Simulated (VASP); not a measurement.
A run of VASP 6.6.1 is set up as follows.

INCAR

```
SYSTEM = Ta2Au
PREC = Accurate
ENCUT = 500
EDIFF = 1E-6
ISMEAR = 0
SIGMA = 0.1
LREAL = .FALSE.
LASPH = .TRUE.
NELM = 120
ALGO = Normal
ISIF = 2
LWAVE = .FALSE.
LCHARG = .FALSE.
GGA = PE
NBANDS = 186
GGA_COMPAT = .FALSE.
```

Contents of KPOINTS:

```
Automatic mesh
0
G
  2 2 4
  0 0 0
```

The input POSCAR:

```
Ta2Au
1.0
   10.0677507600      0.0000000000      0.0000000000
    0.0000000000     10.0677507600      0.0000000000
    0.0000000000      0.0000000000      5.2005272800
Ta Au
20 10
Direct
    0.1044815600      0.8955184400      0.5000000000
    0.8955184400      0.1044815600      0.5000000000
    0.3955184400      0.3955184400      0.0000000000
    0.6044815600      0.6044815600      0.0000000000
    0.3713179200      0.9645539400      0.5000000000
    0.6286820800      0.0354460600      0.5000000000
    0.1286820800      0.4645539400      0.0000000000
    0.8713179200      0.5354460600      0.0000000000
    0.9645539400      0.3713179200      0.5000000000
    0.0354460600      0.6286820800      0.5000000000
    0.4645539400      0.1286820800      0.0000000000
    0.5354460600      0.8713179200      0.0000000000
    0.3169536400      0.6830463600      0.2497929000
    0.6830463600      0.3169536400      0.2497929000
    0.1830463600      0.1830463600      0.7497929000
    0.8169536400      0.8169536400      0.7497929000
    0.6830463600      0.3169536400      0.7502071000
    0.3169536400      0.6830463600      0.7502071000
    0.8169536400      0.8169536400      0.2502071000
    0.1830463600      0.1830463600      0.2502071000
    0.5000000000      0.5000000000      0.5000000000
    0.0000000000      0.0000000000      0.0000000000
    0.4363868700      0.2328287700      0.5000000000
    0.5636131300      0.7671712300      0.5000000000
    0.0636131300      0.7328287700      0.0000000000
    0.9363868700      0.2671712300      0.0000000000
    0.2328287700      0.4363868700      0.5000000000
    0.7671712300      0.5636131300      0.5000000000
    0.7328287700      0.0636131300      0.0000000000
    0.2671712300      0.9363868700      0.0000000000
```

Potentials or basis: VASP PAW PBE potentials, release 64 (Ta_pv, Au).

Launch:

```console
$ cat potpaw_PBE.64/Ta_pv/POTCAR potpaw_PBE.64/Au/POTCAR > POTCAR
$ mpirun -np 1 vasp_std > vasp.out
```

Q: Estimate the band gap on the k mesh.

A: Zero (bands 165 and 166 overlap by 0.44 eV).

Q: What does it give for the pressure?

A: 2.9 GPa.

Q: Predict the largest force.

A: 0.102 eV/Å.

Stress tensor (GPa, compression positive):
```
2.69 0.00 0.00
0.00 2.69 0.00
0.00 0.00 3.22
```

Caveat: spin-orbit coupling is left out, which moves the levels of the heavy elements.

Cost: the PBE single point behind this (30 atoms in its input) took 41 min of wall time on one MPI rank of virtual AMD Turin. The host was shared with other jobs.
